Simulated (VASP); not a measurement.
# Pd (Fd-3m) in VASP: single point with LDA

Aim: the single point of Pd with LDA.

Everything below comes from runs of VASP 6.6.1. Logs are shortened: lines on timing, memory, paths and dates and some standing lists are left out, and cuts for length are marked.

### 1 The cell of the first run

It takes space group Fd-3m (No. 227, cubic). Conventional cell: a = 4.443 Å, b = 4.443 Å, c = 4.443 Å, α = 90.00°, β = 90.00°, γ = 90.00°. Within 2.6 Å of Pd (site symmetry -43m) lie 4 Pd at 1.92 Å.

This isn't the form of Pd at room conditions, which is fcc.

### 2 Single point, LDA

INCAR

```
SYSTEM = Pd
ALGO     = Normal         ! electronic algorithm
EDIFF    = 1E-6           ! SCF threshold, eV
ENCUT    = 500            ! plane-wave cutoff, eV
GGA      = CA             ! functional
GGA_COMPAT= .False.      
ISIF     = 2              ! what is computed and relaxed
ISMEAR   = -1             ! smearing method
LASPH    = .True.         ! aspherical terms in the spheres
LCHARG   = .True.         ! write CHGCAR
LELF     = .True.         ! ELF
LREAL    = .False.        ! projectors in reciprocal space
LVHAR    = .True.       
LWAVE    = .False.        ! write WAVECAR
NBANDS   = 17             ! bands
NELM     = 120            ! most SCF steps
PREC     = Accurate       ! precision mode
SIGMA    = 0.08           ! smearing width, eV
```

KPOINTS

```
k-points
0
Gamma
  15 15 15
  0 0 0
```

POSCAR

```
Pd
1.0
    0.0000000000      2.2217412738      2.2217412738
    2.2217412738      0.0000000000      2.2217412738
    2.2217412738      2.2217412738      0.0000000000
Pd
2
Direct
   -0.1250000000     -0.1250000000     -0.1250000000
    0.1250000000      0.1250000000      0.1250000000
```

Potentials or basis: VASP PAW LDA potentials, release 64 (Pd).

On the command line:

```sh
$ cat potpaw_LDA.64/Pd/POTCAR > POTCAR
$ mpirun -np 1 vasp_std > vasp.out
```

OUTCAR:

```text
SYSTEM = Pd
   EDIFF = 1E-6
   ENCUT = 500
   GGA = CA
   ISIF = 2
   ISMEAR = -1
   LASPH = .True.
   LREAL = .False.
   NELM = 120
   PREC = Accurate

 ion  position               nearest neighbor table
   1  0.875  0.875  0.875-   2 1.92   2 1.92   2 1.92   2 1.92
   2  0.125  0.125  0.125-   1 1.92   1 1.92   1 1.92   1 1.92

  LATTYP: Found a face centered cubic cell.
 ALAT       =     4.4434825476

  Lattice vectors:

 A1 = (   0.0000000000,   2.2217412738,   2.2217412738)
 A2 = (   2.2217412738,   0.0000000000,   2.2217412738)
 A3 = (   2.2217412738,   2.2217412738,   0.0000000000)

Analysis of symmetry for initial positions (statically):
=====================================================================
 Subroutine PRICEL returns:
 Original cell was already a primitive cell.

 Routine SETGRP: Setting up the symmetry group for a
 face centered cubic supercell.

 Subroutine GETGRP returns: Found 48 space group operations
 (whereof 12 operations were pure point group operations)
 out of a pool of 48 trial point group operations.

The static configuration has the point symmetry D_3d.
 The point group associated with its full space group is O_h .

Analysis of symmetry for dynamics (positions and initial velocities):
=====================================================================
 Subroutine PRICEL returns:
 Original cell was already a primitive cell.

 Routine SETGRP: Setting up the symmetry group for a
 face centered cubic supercell.

 Subroutine GETGRP returns: Found 48 space group operations
 (whereof 12 operations were pure point group operations)
 out of a pool of 48 trial point group operations.

The dynamic configuration has the point symmetry D_3d.
 The point group associated with its full space group is O_h .

 Subroutine INISYM returns: Found 48 space group operations
 (whereof 12 operations are pure point group operations),
 and found     1 'primitive' translations

----------------------------------------------------------------------------------------

                                     Primitive cell

  volume of cell :      21.9336

  direct lattice vectors                    reciprocal lattice vectors
     0.000000000  2.221741274  2.221741274    -0.225048707  0.225048707  0.225048707
     2.221741274  0.000000000  2.221741274     0.225048707 -0.225048707  0.225048707
     2.221741274  2.221741274  0.000000000     0.225048707  0.225048707 -0.225048707

  length of vectors
     3.142016641  3.142016641  3.142016641     0.389795794  0.389795794  0.389795794

  position of ions in fractional coordinates (direct lattice)
     0.875000000  0.875000000  0.875000000
     0.125000000  0.125000000  0.125000000

  ion indices of the primitive-cell ions
   primitive index   ion index
                 1           1
                 2           2

----------------------------------------------------------------------------------------

 KPOINTS: k-points

Automatic generation of k-mesh.
 Grid dimensions read from file:
 generate k-points for:   15   15   15

 Generating k-lattice:

  Cartesian coordinates                     Fractional coordinates (reciprocal lattice)
    -0.015003247  0.015003247  0.015003247     0.066666667  0.000000000  0.000000000
     0.015003247 -0.015003247  0.015003247     0.000000000  0.066666667  0.000000000
     0.015003247  0.015003247 -0.015003247     0.000000000  0.000000000  0.066666667

  Length of vectors
     0.025986386  0.025986386  0.025986386

  Shift w.r.t. Gamma in fractional coordinates (k-lattice)
     0.000000000  0.000000000  0.000000000

 Subroutine IBZKPT returns following result:
 ===========================================

 Found    120 irreducible k-points:

 Following reciprocal coordinates:
            Coordinates               Weight
  0.000000  0.000000  0.000000      1.000000
  0.066667  0.000000  0.000000      8.000000
  0.133333  0.000000  0.000000      8.000000
  0.200000  0.000000  0.000000      8.000000
  0.266667  0.000000  0.000000      8.000000
  0.333333  0.000000  0.000000      8.000000
[... 16 lines left out ...]
  0.133333  0.133333  0.000000      6.000000
  0.200000  0.133333  0.000000     24.000000
 [... further k-points ...]
   k-points           NKPTS =    120   k-points in BZ     NKDIM =    120   number of bands    NBANDS=     17
   number of dos      NEDOS =    301   number of ions     NIONS =      2
   total plane-waves  NPLWV =  13824
   dimension x,y,z NGX =    24 NGY =   24 NGZ =   24
   dimension x,y,z NGXF=    48 NGYF=   48 NGZF=   48
   ions per type =               2
   NGX,Y,Z   is equivalent  to a cutoff of  12.70, 12.70, 12.70 a.u.
   NGXF,Y,Z  is equivalent  to a cutoff of  25.40, 25.40, 25.40 a.u.
 SYSTEM =  Pd
   PREC   = accura    normal or accurate (medium, high low for compatibility)
   ISTART =      0    job   : 0-new  1-cont  2-samecut
   ICHARG =      2    charge: 1-file 2-atom 10-const
   ISPIN  =      1    spin polarized calculation?
   LNONCOLLINEAR =      F non collinear calculations
   LSORBIT =      F    spin-orbit coupling
   LASPH  =      T    aspherical Exc in radial PAW
   ENCUT  =  500.0 eV  36.75 Ry    6.06 a.u.   5.73  5.73  5.73*2*pi/ulx,y,z
   NELM   =    120;   NELMIN=  2; NELMDL= -5     # of ELM steps
   EDIFF  = 0.1E-05   stopping-criterion for ELM
   LREAL  =      F    real-space projection
   EDIFFG = 0.1E-04   stopping-criterion for IOM
   NSW    =      0    number of steps for IOM
   IBRION =     -1    ionic relax: 0-MD 1-quasi-New 2-CG
   NFREE  =      0    steps in history (QN), initial steepest desc. (CG)
   ISIF   =      2    stress and relaxation
   ISYM   =      2    0-nonsym 1-usesym 2-fastsym
   POTIM  = 0.5000    time-step for ionic-motion
   TEBEG  =    0.0;   TEEND  =   0.0 temperature during run
   PSTRESS=    0.0 pullay stress
   NELECT =      20.0000    total number of electrons
   NUPDOWN=      -1.0000    fix difference up-down
   EMIN   =  10.00;   EMAX   =-10.00  energy-range for DOS
   EFERMI =   0.00;   METHOD = LEGACY
   ISMEAR =    -1;   SIGMA  =   0.08  broadening in eV -4-tet -1-fermi 0-gaus
   EFERMI_NEDOS =   21; number of points for ismear=-14 and -15
   IALGO  =     38    algorithm
   IMIX   =      4    mixing-type and parameters
     AMIX     =   0.40;   BMIX     =  1.00
     AMIX_MAG =   1.60;   BMIX_MAG =  1.00
  volume/ion in A,a.u.               =      10.97        74.01
  Fermi-wavevector in a.u.,A,eV,Ry     =   1.587503  2.999947 34.288957  2.520167
  Thomas-Fermi vector in A             =   2.686651
   LORBIT       =      0    0 simple, 1 ext, 2 COOP (PROOUT), +10 PAW based schemes
   GGA     = CA    functional components
   LHFCALC =     F    Hartree Fock is set to
   AEXX    =    0.0000 exact exchange contribution
   IVDW    =     0    specifies the selected vdW correction
   LEPSILON=     F    determine dielectric tensor
   LRPA    =     F    only Hartree local field effects (RPA)
 non-spin polarized calculation
  energy-cutoff  :      500.00
  volume of cell :       21.93
 maximum number of plane-waves:       568
   NGX = 11   NGY = 11   NGZ = 11

 number of electron      20.0000002 magnetization

 Free energy of the ion-electron system (eV)
  ---------------------------------------------------
  ext. energy  EPLUGINS =         0.00000000
  ---------------------------------------------------
  free energy    TOTEN  =         2.50480021 eV

  energy without entropy =        2.54702241  energy(sigma->0) =        2.52591131

 E-fermi :  17.3528     XC(G=0): -15.0199

 val. band max:       17.3450952274   @ k =  -0.4000   0.2667   0.0000
 cond. band min:      17.3934307814   @ k =  -0.4000   0.4667   0.1333
 fundamental gap:      0.0483355539
 Fermi energy:        17.3528176447

 k-point     1 :       0.0000    0.0000    0.0000
  band No.  band energies     occupation
      1       6.7865      2.00000
      2       6.7865      2.00000
      3       6.8457      2.00000
      4       8.5473      2.00000
      5       8.5473      2.00000
      6       8.5473      2.00000
[... 9 lines left out ...]
     16      35.3345      0.00000
     17      37.5952      0.00000

 k-point     2 :       0.0667    0.0000    0.0000
  band No.  band energies     occupation
      1       6.7252      2.00000
      2       6.7252      2.00000
      3       6.9779      2.00000
      4       8.5335      2.00000
      5       8.6572      2.00000
      6       8.6572      2.00000
[... 9 lines left out ...]
     16      35.1218      0.00000
     17      36.9444      0.00000

 k-point     3 :       0.1333    0.0000    0.0000
  band No.  band energies     occupation
      1       6.6075      2.00000
      2       6.6075      2.00000
      3       7.3094      2.00000
      4       8.5579      2.00000
      5       8.8888      2.00000
      6       8.8888      2.00000
[... 9 lines left out ...]
     16      34.9726      0.00000
     17      36.6581      0.00000

 k-point     4 :       0.2000    0.0000    0.0000
  band No.  band energies     occupation
      1       6.5332      2.00000
      2       6.5332      2.00000
      3       7.5644      2.00000
      4       8.8854      2.00000
      5       9.0549      2.00000
      6       9.0549      2.00000
[... 9 lines left out ...]
     16      35.8384      0.00000
     17      35.8384      0.00000

 k-point     5 :       0.2667    0.0000    0.0000
  band No.  band energies     occupation
      1       6.5579      2.00000
      2       6.5579      2.00000
      3       7.5457      2.00000
      4       9.0090      2.00000
      5       9.0090      2.00000
      6       9.6188      2.00000
[... 9 lines left out ...]
     16      35.1195      0.00000
     17      35.1195      0.00000

 k-point     6 :       0.3333    0.0000    0.0000
  band No.  band energies     occupation
      1       6.7025      2.00000
      2       6.7025      2.00000
      3       7.4225      2.00000
      4       8.7299      2.00000
      5       8.7299      2.00000
      6      10.1689      2.00000
[... 9 lines left out ...]
     16      34.7233      0.00000
     17      34.7233      0.00000

 k-point     7 :       0.4000    0.0000    0.0000
  band No.  band energies     occupation
      1       6.9660      2.00000
      2       6.9660      2.00000
      3       7.3065      2.00000
      4       8.3044      2.00000
      5       8.3044      2.00000
      6      10.1603      2.00000
[... 9 lines left out ...]
     16      34.7090      0.00000
     17      34.7090      0.00000

 k-point     8 :       0.4667    0.0000    0.0000
  band No.  band energies     occupation
      1       7.2404      2.00000
      2       7.3166      2.00000
      3       7.3166      2.00000
      4       7.8501      2.00000
      5       7.8501      2.00000
      6      10.0514      2.00000
[... 9 lines left out ...]
     16      34.8229      0.00000
     17      34.8229      0.00000
[... 203 lines left out ...]
      1       6.2974      2.00000
      2       6.8993      2.00000
      3       7.3959      2.00000
      4       8.6927      2.00000
      5       9.4024      2.00000
      6       9.9371      2.00000
[... 9 lines left out ...]
     16      34.6897      0.00000
     17      34.7594      0.00000

 k-point    20 :      -0.2000    0.0667    0.0000
  band No.  band energies     occupation
      1       6.2566      2.00000
      2       6.8164      2.00000
      3       7.5457      2.00000
      4       8.8113      2.00000
      5       9.1492      2.00000
      6       9.4776      2.00000
[... 9 lines left out ...]
     16      34.4718      0.00000
     17      36.1598      0.00000

 k-point    21 :      -0.1333    0.0667    0.0000
  band No.  band energies     occupation
      1       6.3379      2.00000
      2       6.7981      2.00000
      3       7.4865      2.00000
      4       8.5994      2.00000
      5       8.7797      2.00000
      6       9.2832      2.00000
[... 9 lines left out ...]
     16      34.5096      0.00000
     17      36.2544      0.00000

 k-point    22 :      -0.0667    0.0667    0.0000
  band No.  band energies     occupation
      1       6.5142      2.00000
      2       6.7962      2.00000
      3       7.1817      2.00000
      4       8.5141      2.00000
      5       8.6587      2.00000
      6       8.9548      2.00000
[... 9 lines left out ...]
     16      34.6100      0.00000
     17      35.8574      0.00000

 k-point    23 :       0.1333    0.1333    0.0000
  band No.  band energies     occupation
      1       6.1194      2.00000
      2       7.1325      2.00000
      3       7.5465      2.00000
      4       8.4519      2.00000
      5       8.4519      2.00000
      6       9.4915      2.00000
[... 9 lines left out ...]
     16      35.3740      0.00000
     17      35.3949      0.00000

 k-point    24 :       0.2000    0.1333    0.0000
  band No.  band energies     occupation
      1       5.9341      2.00000
      2       7.2534      2.00000
      3       7.8147      2.00000
      4       8.4527      2.00000
      5       8.5604      2.00000
      6       9.8534      2.00000
[... 9 lines left out ...]
     16      35.2329      0.00000
     17      35.7548      0.00000

 [... further k-points ...]

------------------------ aborting loop because EDIFF is reached ----------------------------------------

  FORCE on cell =-STRESS in cart. coord.  units (eV):
  Direction    XX          YY          ZZ          XY          YZ          ZX
  --------------------------------------------------------------------------------------
  -------------------------------------------------------------------------------------
  Total       46.2497560     46.2497560     46.2497560     -0.0000000      0.0000000     -0.0000000
  in kB     3378.3884443   3378.3884443   3378.3884443     -0.0000000      0.0000000     -0.0000000
  external PRESSURE =    3378.3884443 kB  Pullay stress =       0.0000000 kB

 VOLUME and BASIS-vectors are now :
 -----------------------------------------------------------------------------
  energy-cutoff  :      500.00
  volume of cell :       21.93
      direct lattice vectors                 reciprocal lattice vectors
     0.000000000  2.221741274  2.221741274    -0.225048707  0.225048707  0.225048707
     2.221741274  0.000000000  2.221741274     0.225048707 -0.225048707  0.225048707
     2.221741274  2.221741274  0.000000000     0.225048707  0.225048707 -0.225048707

 POSITION                                       TOTAL-FORCE (eV/Angst)
 -----------------------------------------------------------------------------------
      3.88805      3.88805      3.88805         0.000000      0.000000      0.000000
      0.55544      0.55544      0.55544        -0.000000     -0.000000     -0.000000
 -----------------------------------------------------------------------------------
    total drift:                                0.000000      0.000000      0.000000

  FREE ENERGIE OF THE ION-ELECTRON SYSTEM (eV)
  ---------------------------------------------------
  free  energy   TOTEN  =         2.5048002088 eV

  energy  without entropy=        2.5470224099  energy(sigma->0) =        2.52591131
```

Wall time 22 s (1 thread of Intel Xeon 8481C, shared host); peak memory 0.15 GiB.

Results:

| Quantity | Value |
| --- | --- |
| Free energy | 2.5048 eV |
| Pressure | 337.8 GPa |
| Band gap on the k mesh | zero (bands 10 and 11 overlap by 1.21 eV) |

Levels at points of the mesh, in eV from the Fermi level:
```csv
k point,band 8,band 9,band 10,band 11,band 12,band 13
"(0.00, 0.00, 0.00)",-4.13,-4.13,0.10,0.10,13.79,14.13
```

Caveat: atoms lie so close that the PAW spheres overlap strongly, which falsifies energies and pressures; the cell stands under pressure.

The gap in the log of VASP goes by the Fermi energy; the results here count the filled bands.